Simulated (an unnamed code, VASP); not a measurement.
## One calculation of HfS2, two programs

The input POSCAR:

```
HfS2
1.0
    3.6058628374      0.0000000000      0.0000000000
   -1.8029314187      3.1227688198      0.0000000000
    0.0000000000      0.0000000000      5.7703877713
Hf S
1 2
Direct
    0.0000000000      0.0000000000      0.0000000000
    0.6666666667      0.3333333333      0.7476059872
    0.3333333333      0.6666666667      0.2523940128
```

INCAR.step1

```
PREC     = Accurate       # precision mode
ENCUT    = 400            # plane-wave cutoff, eV
EDIFF    = 1E-5           # SCF threshold, eV
ISMEAR   = 0              # smearing method
SIGMA    = 0.02           # smearing width, eV
LREAL    = False          # projectors in reciprocal space
LASPH    = True           # aspherical terms in the spheres
NELM     = 120            # most SCF steps
ALGO     = Normal         # electronic algorithm
ISIF     = 2              # what is computed and relaxed
LWAVE    = True           # write WAVECAR
GGA      = PE             # functional
NBANDS   = 18             # bands
GGA_COMPAT= False
```

Contents of INCAR.step2:

```
PREC     = Accurate       # precision mode
ENCUT    = 400            # plane-wave cutoff, eV
EDIFF    = 1E-6           # SCF threshold, eV
ISMEAR   = 0              # smearing method
SIGMA    = 0.02           # smearing width, eV
LREAL    = False          # projectors in reciprocal space
LASPH    = True           # aspherical terms in the spheres
NELM     = 120            # most SCF steps
ALGO     = Normal         # electronic algorithm
ISIF     = 2              # what is computed and relaxed
LWAVE    = False          # write WAVECAR
LCHARG   = True           # write CHGCAR
GGA      = PE             # functional
LHFCALC  = True           # exact exchange
AEXX     = 0.25           # exact-exchange fraction
PRECFOCK = Normal       
LELF     = True           # ELF
LVHAR    = True         
ISTART   = 1            
NBANDS   = 18             # bands
GGA_COMPAT= False
```

File KPOINTS:

```
Automatic mesh
0
Gamma
  6 6 4
```

Input for the unnamed code:

```yaml
crystal:
  lattice:
    - [3.6058628374, 0.0, 0.0]
    - [-1.8029314187, 3.1227688198, 0.0]
    - [0.0, 0.0, 5.7703877713]
  atoms:
    - { symbol: Hf, position: [0.0, 0.0, 0.0] }
    - { symbol: S, position: [0.6666666667, 0.3333333333, 0.7476059872] }
    - { symbol: S, position: [0.3333333333, 0.6666666667, 0.2523940128] }
basis:
  ecutwfc: 420
kpoints:
  mp_grid: { grid: [6, 6, 4] }
  band_path:
    path:
      - [[0.0, 0.0, 0.0], [0.5, 0.0, 0.0], [0.33333333, 0.33333333, 0.0], [0.0, 0.0, 0.0], [0.0, 0.0, 0.5], [0.5, 0.0, 0.5], [0.33333333, 0.33333333, 0.5], [0.0, 0.0, 0.5]]
      - [[0.5, 0.0, 0.5], [0.5, 0.0, 0.0]]
      - [[0.33333333, 0.33333333, 0.5], [0.33333333, 0.33333333, 0.0]]
    npoints: 4
hamiltonian:
  xc: pbe0
scf:
  occupations: { method: gaussian, width: 0.02 }
output:
  forces: true
  stress: true
  eigenvalues: true
  populations: true
  dos: { projected: true, de: 0.02 }
  bader: false
  write_density: true
  write_potential: true
  elf: true
  volumetric_format: npy
```

Alike in both runs: task single point; functional PBE0; k mesh 6 × 6 × 4; occupations gaussian, width 0.02 eV; no spin polarisation.

|  | VASP | unnamed code |
| --- | --- | --- |
| version | VASP 6.6.1 | unnamed code |
| potentials or method | VASP PAW PBE potentials, release 64 (Hf_pv, S) | scalar-relativistic, plane waves, PAW |
| plane-wave cutoff (eV) | 400 | 420 |
| valence electrons in the cell | 22 | 38 |

|  | VASP | unnamed code | unnamed code less VASP |
| --- | --- | --- | --- |
| gap on the k mesh at the Fermi level (eV) | 2.33 | 2.33 | +0.001 |
| least direct gap on the mesh (eV) | 3.42 | 3.42 | +0.005 |
| pressure (GPa) | 0.4 | 1.9 | +1.43 |
| traceless stress, the component that is largest in VASP (GPa) | -0.24 | -0.49 | -0.255 |
| rms of the force components (eV/Å) | 0.166 | 0.100 | -0.0661 |

Atom by atom the forces differ by 0.066 eV/Å (rms over components). The functional is the same, so the differences come from potentials, cutoffs and numerics. VASP's potentials hold 22 valence electrons a cell and the unnamed code's 38, so a difference there can come from the potentials and not from the codes. The unnamed code's warnings: stress exchange threshold loose, stress scf threshold loose.

Neither program's run includes spin-orbit coupling.

Time and hardware:

- unnamed code: 5.3 min of wall time on 2 threads of an Arm Neoverse V1, started by `dft run input.yaml --threads 2 --pin off --max-ram 5120MiB --backend cpu --events-out ev --progress --plain --runs-dir out`.

Each time is that of a single run on a shared host, so it is rough. A run may also have computed things that aren't shown. The unnamed code was a development build.
